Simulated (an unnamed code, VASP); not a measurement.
## Two plane-wave programs on Cu

```
Cu
1.0
     1.44509   -1.44509   -1.36001
     1.44509    1.44509   -1.36001
     2.89018    0.00000    2.72001
Cu
2
Direct
  0.00000 0.00000 0.00000
  0.50000 0.50000 0.50000
```

Alike in both runs: task single point; functional PBEsol; k mesh 14 × 14 × 8; occupations gaussian, width 0.15 eV; no spin polarisation.

|  | VASP | unnamed code |
| --- | --- | --- |
| version | VASP 6.6.1 | unnamed code |
| potentials or method | VASP PAW PBE potentials, release 64 (Cu_sv_GW) | scalar-relativistic, plane waves, PAW |
| plane-wave cutoff (eV) | 820 | 420 |
| valence electrons in the cell | 38 | 38 |

VASP gave:

- gap on the k mesh at the Fermi level (eV): none
- pressure (GPa): -1.6
- traceless stress, the component that is largest in VASP (GPa): 0.09

Q: What did the unnamed code give for the same quantities?

A: gap on the k mesh at the Fermi level (eV): none; pressure (GPa): 0.0; traceless stress, the component that is largest in VASP (GPa): 0.09.

VASP's potentials were made for PBE, not for PBEsol. A gap of «none» marks a metal or a gap that the smearing closes. The functional is the same, so the differences come from potentials, cutoffs and numerics.

Time and hardware:

- unnamed code: 4.9 s of wall time on 1 thread of an Intel Xeon 6975P-C (Granite Rapids), started by `dft run input.yaml --threads 1 --pin off --max-ram 2560MiB --backend cpu --events-out ev --progress --plain --runs-dir out`.

Each time is that of a single run on a host shared with other jobs, which can slow it. A time includes anything else that the run computed. The unnamed code was a development build.
